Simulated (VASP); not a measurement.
# MnO (Fm-3m) in VASP: a series of runs

Runs on MnO. Level: LDA. Tasks: single point.

Everything below comes from runs of VASP 6.6.1. Logs are shortened: lines on timing, memory, paths and dates and some standing lists are left out, and cuts for length are marked.

## 1. The cell of the first run

The structure is cubic, space group Fm-3m (No. 225). The conventional cell has a = 4.386 Å, b = 4.386 Å, c = 4.386 Å, α = 90.00°, β = 90.00°, γ = 90.00°. Within 2.9 Å of Mn (site symmetry m-3m) lie 6 O at 2.19 Å. O (site symmetry m-3m) has 6 Mn at 2.19 Å within 2.9 Å.

## 2. Single point, LDA, collinear spin, ferromagnetic start

The input, INCAR:

```
SYSTEM = MnO
PREC = Accurate
ENCUT = 600
EDIFF = 1E-6
ISMEAR = -1
SIGMA = 0.1
LREAL = .FALSE.
LASPH = .TRUE.
NELM = 200
ALGO = Normal
ISIF = 2
LWAVE = .FALSE.
LCHARG = .FALSE.
ISPIN = 2
MAGMOM = 2.8 0
LORBIT = 11
LMAXMIX = 4
GGA = CA
NBANDS = 20
GGA_COMPAT = .FALSE.
```

The input, KPOINTS:

```
regular mesh
0
G
  9 9 9
  0 0 0
```

The input, POSCAR:

```
MnO
1.0
    0.0000000000      2.1929557765      2.1929557765
    2.1929557765      0.0000000000      2.1929557765
    2.1929557765      2.1929557765      0.0000000000
Mn O
1 1
Direct
    0.0000000000      0.0000000000      0.0000000000
    0.5000000000      0.5000000000      0.5000000000
```

Potentials or basis: VASP PAW LDA potentials, release 64 (Mn_pv, O).

Started as:

```
> cat potpaw_LDA.64/Mn_pv/POTCAR potpaw_LDA.64/O/POTCAR > POTCAR
> mpirun -np 1 vasp_std > vasp.out
```

OUTCAR:

```text
SYSTEM = MnO
   PREC = Accurate
   ENCUT = 600
   EDIFF = 1E-6
   ISMEAR = -1
   LREAL = .FALSE.
   LASPH = .TRUE.
   NELM = 200
   ISIF = 2
   ISPIN = 2
   LORBIT = 11
   GGA = CA

 ion  position               nearest neighbor table
   1  0.000  0.000  0.000-   2 2.19   2 2.19   2 2.19   2 2.19   2 2.19   2 2.19
   2  0.500  0.500  0.500-   1 2.19   1 2.19   1 2.19   1 2.19   1 2.19   1 2.19

  LATTYP: Found a face centered cubic cell.
 ALAT       =     4.3859115530

  Lattice vectors:

 A1 = (   0.0000000000,   2.1929557765,   2.1929557765)
 A2 = (   2.1929557765,   0.0000000000,   2.1929557765)
 A3 = (   2.1929557765,   2.1929557765,   0.0000000000)

Analysis of symmetry for initial positions (statically):
=====================================================================
 Subroutine PRICEL returns:
 Original cell was already a primitive cell.

 Routine SETGRP: Setting up the symmetry group for a
 face centered cubic supercell.

 Subroutine GETGRP returns: Found 48 space group operations
 (whereof 48 operations were pure point group operations)
 out of a pool of 48 trial point group operations.

The static configuration has the point symmetry O_h .

Analysis of symmetry for dynamics (positions and initial velocities):
=====================================================================
 Subroutine PRICEL returns:
 Original cell was already a primitive cell.

 Routine SETGRP: Setting up the symmetry group for a
 face centered cubic supercell.

 Subroutine GETGRP returns: Found 48 space group operations
 (whereof 48 operations were pure point group operations)
 out of a pool of 48 trial point group operations.

The dynamic configuration has the point symmetry O_h .

Analysis of structural, dynamic, and magnetic symmetry:
=====================================================================
 Subroutine PRICEL returns:
 Original cell was already a primitive cell.

 Routine SETGRP: Setting up the symmetry group for a
 face centered cubic supercell.

 Subroutine GETGRP returns: Found 48 space group operations
 (whereof 48 operations were pure point group operations)
 out of a pool of 48 trial point group operations.

The overall configuration has the point symmetry O_h .

 Subroutine INISYM returns: Found 48 space group operations
 (whereof 48 operations are pure point group operations),
 and found     1 'primitive' translations

----------------------------------------------------------------------------------------

                                     Primitive cell

  volume of cell :      21.0921

  direct lattice vectors                    reciprocal lattice vectors
     0.000000000  2.192955776  2.192955776    -0.228002774  0.228002774  0.228002774
     2.192955776  0.000000000  2.192955776     0.228002774 -0.228002774  0.228002774
     2.192955776  2.192955776  0.000000000     0.228002774  0.228002774 -0.228002774

  length of vectors
     3.101307801  3.101307801  3.101307801     0.394912389  0.394912389  0.394912389

  position of ions in fractional coordinates (direct lattice)
     0.000000000  0.000000000  0.000000000
     0.500000000  0.500000000  0.500000000

  ion indices of the primitive-cell ions
   primitive index   ion index
                 1           1
                 2           2

----------------------------------------------------------------------------------------

 KPOINTS: regular mesh

Automatic generation of k-mesh.
 Grid dimensions read from file:
 generate k-points for:    9    9    9

 Generating k-lattice:

  Cartesian coordinates                     Fractional coordinates (reciprocal lattice)
    -0.025333642  0.025333642  0.025333642     0.111111111  0.000000000  0.000000000
     0.025333642 -0.025333642  0.025333642     0.000000000  0.111111111  0.000000000
     0.025333642  0.025333642 -0.025333642     0.000000000  0.000000000  0.111111111

  Length of vectors
     0.043879154  0.043879154  0.043879154

  Shift w.r.t. Gamma in fractional coordinates (k-lattice)
     0.000000000  0.000000000  0.000000000

 Subroutine IBZKPT returns following result:
 ===========================================

 Found     35 irreducible k-points:

 Following reciprocal coordinates:
            Coordinates               Weight
  0.000000  0.000000  0.000000      1.000000
  0.111111  0.000000  0.000000      8.000000
  0.222222  0.000000  0.000000      8.000000
  0.333333  0.000000  0.000000      8.000000
  0.444444  0.000000  0.000000      8.000000
  0.111111  0.111111  0.000000      6.000000
[... 16 lines left out ...]
 -0.333333  0.333333  0.000000     12.000000
  0.444444  0.444444  0.000000      6.000000
 [... further k-points ...]
   k-points           NKPTS =     35   k-points in BZ     NKDIM =     35   number of bands    NBANDS=     20
   number of dos      NEDOS =    301   number of ions     NIONS =      2
   total plane-waves  NPLWV =  21952
   dimension x,y,z NGX =    28 NGY =   28 NGZ =   28
[... 104 lines left out ...]
     19      27.2905      0.00000
     20      31.8240      0.00000

 k-point     4 :       0.3333    0.0000    0.0000
  band No.  band energies     occupation
      1     -42.0440      1.00000
      2     -41.9914      1.00000
      3     -41.9914      1.00000
      4     -11.8830      1.00000
      5      -0.0822      1.00000
      6       1.7084      1.00000
[... 429 lines left out ...]
 k-point    23 :      -0.3333    0.3333    0.0000
  band No.  band energies     occupation
      1     -42.0374      1.00000
      2     -42.0351      1.00000
      3     -42.0024      1.00000
      4     -11.5420      1.00000
      5       0.2984      1.00000
      6       0.8508      1.00000
[... 12 lines left out ...]
     19      32.4281      0.00000
     20      33.7082      0.00000

 k-point    24 :       0.4444    0.4444    0.0000
  band No.  band energies     occupation
      1     -42.0536      1.00000
      2     -42.0122      1.00000
      3     -42.0122      1.00000
      4     -11.6679      1.00000
      5       0.3187      1.00000
      6       2.6074      1.00000
[... 12 lines left out ...]
     19      33.8727      0.00000
     20      35.0558      0.00000

 [... further k-points ...]

 spin component 2

 k-point     1 :       0.0000    0.0000    0.0000
  band No.  band energies     occupation
      1     -38.0168      1.00000
      2     -38.0168      1.00000
      3     -38.0168      1.00000
      4     -12.2631      1.00000
      5       4.0795      1.00000
      6       4.0795      1.00000
[... 12 lines left out ...]
     19      29.7474      0.00000
     20      29.7474      0.00000

 k-point     2 :       0.1111    0.0000    0.0000
  band No.  band energies     occupation
      1     -38.0287      1.00000
      2     -38.0182      1.00000
      3     -38.0182      1.00000
      4     -12.1483      1.00000
      5       3.3250      1.00000
      6       3.8115      1.00000
[... 12 lines left out ...]
     19      28.7564      0.00000
     20      30.9329      0.00000

 k-point     3 :       0.2222    0.0000    0.0000
  band No.  band energies     occupation
      1     -38.0586      1.00000
      2     -38.0217      1.00000
      3     -38.0217      1.00000
      4     -11.8443      1.00000
      5       1.9249      1.00000
      6       3.2582      1.00000
[... 12 lines left out ...]
     19      28.6481      0.00000
     20      33.1637      0.00000

 k-point     4 :       0.3333    0.0000    0.0000
  band No.  band energies     occupation
      1     -38.0925      1.00000
      2     -38.0257      1.00000
      3     -38.0257      1.00000
      4     -11.4702      1.00000
      5       0.6735      1.00000
      6       2.7555      1.00000
[... 429 lines left out ...]
 k-point    23 :      -0.3333    0.3333    0.0000
  band No.  band energies     occupation
      1     -38.0836      1.00000
      2     -38.0800      1.00000
      3     -38.0392      1.00000
      4     -11.1332      1.00000
      5       1.0761      1.00000
      6       1.5213      1.00000
[... 12 lines left out ...]
     19      33.3931      0.00000
     20      34.9272      0.00000

 k-point    24 :       0.4444    0.4444    0.0000
  band No.  band energies     occupation
      1     -38.1030      1.00000
      2     -38.0515      1.00000
      3     -38.0515      1.00000
      4     -11.2513      1.00000
      5       0.8935      1.00000
      6       3.0792      1.00000
[... 12 lines left out ...]
     19      34.7271      0.00000
     20      36.6231      0.00000

 [... further k-points ...]

------------------------ aborting loop because EDIFF is reached ----------------------------------------

  FORCE on cell =-STRESS in cart. coord.  units (eV):
  Direction    XX          YY          ZZ          XY          YZ          ZX
  --------------------------------------------------------------------------------------
  -------------------------------------------------------------------------------------
  Total       -1.9284290     -1.9284290     -1.9284290     -0.0000000     -0.0000000      0.0000000
  in kB     -146.4854966   -146.4854966   -146.4854966     -0.0000000     -0.0000000      0.0000000
  external PRESSURE =    -146.4854966 kB  Pullay stress =       0.0000000 kB

 VOLUME and BASIS-vectors are now :
 -----------------------------------------------------------------------------
  energy-cutoff  :      600.00
  volume of cell :       21.09
      direct lattice vectors                 reciprocal lattice vectors
     0.000000000  2.192955776  2.192955776    -0.228002774  0.228002774  0.228002774
     2.192955776  0.000000000  2.192955776     0.228002774 -0.228002774  0.228002774
     2.192955776  2.192955776  0.000000000     0.228002774  0.228002774 -0.228002774

 POSITION                                       TOTAL-FORCE (eV/Angst)
 -----------------------------------------------------------------------------------
      0.00000      0.00000      0.00000         0.000000      0.000000     -0.000000
      2.19296      2.19296      2.19296        -0.000000     -0.000000      0.000000
 -----------------------------------------------------------------------------------
    total drift:                                0.000000      0.000000      0.000000

  FREE ENERGIE OF THE ION-ELECTRON SYSTEM (eV)
  ---------------------------------------------------
  free  energy   TOTEN  =       -17.6914817224 eV

  energy  without entropy=      -17.6467819870  energy(sigma->0) =      -17.66913185

 total charge

# of ion       s       p       d       tot
------------------------------------------
    1        0.212   6.189   5.023  11.425
    2        1.547   3.392   0.000   4.939
--------------------------------------------------
tot          1.759   9.581   5.023  16.363

 magnetization (x)

# of ion       s       p       d       tot
------------------------------------------
    1        0.028   0.020   3.949   3.997
    2        0.029   0.145   0.000   0.174
--------------------------------------------------
tot          0.058   0.165   3.949   4.171
```

Wall time 49 s (1 thread of Intel Xeon 8481C, shared host); peak memory 0.17 GiB.

Results:

```
Free energy                                           : -17.6915 eV
Pressure                                              : -14.6 GPa
Net moment                                            : 4.38 μB per cell
Site moments                                          : Mn +4.00; O +0.17 μB
Valence electrons inside the program's atomic spheres : Mn 11.43; O 4.94
```

Levels at points of the mesh, in eV from the Fermi level:
Spin up:
| k point | band 10 | band 11 | band 12 | band 13 | band 14 | band 15 |
| --- | --- | --- | --- | --- | --- | --- |
| (0.00, 0.00, 0.00) | -3.01 | -2.48 | -2.48 | -0.17 | 14.14 | 16.66 |
Spin down:
| k point | band 3 | band 4 | band 5 | band 6 | band 7 | band 8 | band 9 | band 10 | band 11 | band 12 |
| --- | --- | --- | --- | --- | --- | --- | --- | --- | --- | --- |
| (0.00, 0.00, 0.00) | -45.72 | -19.96 | -3.62 | -3.62 | -3.62 | 0.20 | 0.20 | 0.20 | 0.77 | 0.89 |

Caveat: the cell stands under tension; a cell with one magnetic atom can't hold antiferromagnetic order, which such compounds often take; semilocal functionals often make such compounds metallic where correlation or magnetic order opens a gap, which also shifts bond lengths.

## 3. Single point, LDA, collinear spin, ferromagnetic start

This run uses another cell than the first one, of 10.99 Å³/atom.

The input, INCAR:

```
SYSTEM = MnO
  PREC = Accurate
  ENCUT = 600
  EDIFF = 1E-6
  ISMEAR = -1
  SIGMA = 0.1
  LREAL = .FALSE.
  LASPH = .TRUE.
  NELM = 200
  ALGO = Normal
  ISIF = 2
  LWAVE = .FALSE.
  LCHARG = .FALSE.
  ISPIN = 2
  MAGMOM = 2.8 0
  LORBIT = 11
  LMAXMIX = 4
  NBANDS = 20
  GGA_COMPAT = .FALSE.
```

The input, KPOINTS:

```
Automatic mesh
0
G
  9 9 9
  0 0 0
```

The input, POSCAR:

```
MnO
1.0
    0.0000000000      2.2230000000      2.2230000000
    2.2230000000      0.0000000000      2.2230000000
    2.2230000000      2.2230000000      0.0000000000
Mn O
1 1
Direct
    0.0000000000      0.0000000000      0.0000000000
    0.5000000000      0.5000000000      0.5000000000
```

Potentials or basis: VASP PAW LDA potentials, release 64 (Mn_pv, O).

Started as:

```
> cat potpaw_LDA.64/Mn_pv/POTCAR potpaw_LDA.64/O/POTCAR > POTCAR
> mpirun -np 1 vasp_std > vasp.out
```

Run time: 42 s. Hardware: 1 thread of Intel Xeon 8481C, shared host; peak memory 0.17 GiB.

It converged, with:

- Free energy: -17.6061 eV
- Pressure: -17.3 GPa
- Net moment: 4.54 μB per cell
- Site moments: Mn +4.12; O +0.19 μB
- Valence electrons inside the program's atomic spheres: Mn 11.38; O 4.92

Levels at points of the mesh, in eV from the Fermi level:
Spin up:
| k point | band 8 | band 9 | band 10 | band 11 | band 12 | band 13 | band 14 | band 15 | band 16 | band 17 |
| --- | --- | --- | --- | --- | --- | --- | --- | --- | --- | --- |
| (0.00, 0.00, 0.00) | -2.97 | -2.97 | -2.97 | -2.47 | -2.47 | -0.37 | 14.02 | 16.31 | 16.31 | 16.31 |
Spin down:
```csv
k point,band 5,band 6,band 7,band 8,band 9,band 10
"(0.00, 0.00, 0.00)",-3.39,-3.39,-3.39,0.35,0.35,0.35
```

Caveat: the cell stands under tension; a cell with one magnetic atom can't hold antiferromagnetic order, which such compounds often take; semilocal functionals often make such compounds metallic where correlation or magnetic order opens a gap, which also shifts bond lengths.

## 4. Single point, LDA, collinear spin, ferromagnetic start

This run uses another cell than the first one, of 11.42 Å³/atom.

The input, INCAR:

```
SYSTEM = MnO
PREC     = Accurate       ! precision mode
ENCUT    = 600            ! plane-wave cutoff, eV
EDIFF    = 1E-6           ! SCF threshold, eV
ISMEAR   = -1             ! smearing method
SIGMA    = 0.1            ! smearing width, eV
LREAL    = .FALSE.        ! projectors in reciprocal space
LASPH    = .TRUE.         ! aspherical terms in the spheres
NELM     = 200            ! most SCF steps
ALGO     = Normal         ! electronic algorithm
ISIF     = 2              ! what is computed and relaxed
LWAVE    = .FALSE.        ! write WAVECAR
LCHARG   = .TRUE.         ! write CHGCAR
ISPIN    = 2              ! spin polarisation
MAGMOM   = 2.8 0          ! initial moments
LORBIT   = 11             ! projections on sites
LMAXMIX  = 4              ! l up to which the mixer works
GGA      = CA             ! functional
LELF     = .TRUE.         ! ELF
LVHAR    = .TRUE.       
NBANDS   = 20             ! bands
GGA_COMPAT= .FALSE.
```

The input, KPOINTS:

```
regular mesh
0
G
  9 9 9
  0 0 0
```

The input, POSCAR:

```
MnO
1.0
    0.0000000000      2.2522533547      2.2522533547
    2.2522533547      0.0000000000      2.2522533547
    2.2522533547      2.2522533547      0.0000000000
Mn O
1 1
Direct
    0.0000000000      0.0000000000      0.0000000000
    0.5000000000      0.5000000000      0.5000000000
```

Started as:

```
> cat potpaw_LDA.64/Mn_pv/POTCAR potpaw_LDA.64/O/POTCAR > POTCAR
> mpirun -np 1 vasp_std > vasp.out
```

Run time: 45 s. Hardware: 1 thread of Intel Xeon 8481C, shared host; peak memory 0.17 GiB.

Results (log left out):

```yaml
Free_energy: -17.5056 eV
Pressure: -20.0 GPa
Net_moment: 4.65 μB per cell
Site_moments: Mn +4.21; O +0.19 μB
Valence_electrons_inside_the_program's_atomic_spheres: Mn 11.34; O 4.91
```

Levels at points of the mesh, in eV from the Fermi level:
Spin up:
```
           k point  band 9  band 10  band 11  band 12  band 13  band 14  band 15  band 16
(0.00, 0.00, 0.00)   -2.92    -2.92    -2.45    -2.45    -0.51    13.93    16.01    16.01
```
Spin down:
```
           k point  band 3  band 4  band 5  band 6  band 7  band 8  band 9  band 10  band 11  band 12
(0.00, 0.00, 0.00)  -45.54  -19.21   -3.18   -3.18   -3.18    0.49    0.49     0.49     0.50     1.11
```

Caveat: the cell stands under tension; a cell with one magnetic atom can't hold antiferromagnetic order, which such compounds often take; semilocal functionals often make such compounds metallic where correlation or magnetic order opens a gap, which also shifts bond lengths.

## 5. The runs side by side

| cell | gap on the mesh (eV) | pressure (GPa) | moment (μB) |
| --- | --- | --- | --- |
| a = 3.101 Å, angles 60.0°, 2 atoms | none | -14.6 | 4.38 |
| a = 3.144 Å, angles 60.0°, 2 atoms | none | -17.3 | 4.54 |
| a = 3.185 Å, angles 60.0°, 2 atoms | none | -20.0 | 4.65 |

Alike in all rows: task single point; level LDA; potentials or basis VASP PAW LDA potentials, release 64 (Mn_pv, O); spin collinear, ferromagnetic start; k mesh 9 × 9 × 9; cutoff (eV) 600; smearing fermi-dirac 0.1 eV.

Caveats: the cell stands under tension; a cell with one magnetic atom can't hold antiferromagnetic order, which such compounds often take; semilocal functionals often make such compounds metallic where correlation or magnetic order opens a gap, which also shifts bond lengths.

Total energies depend on the potentials used, so only differences within one code and one set of settings carry meaning.
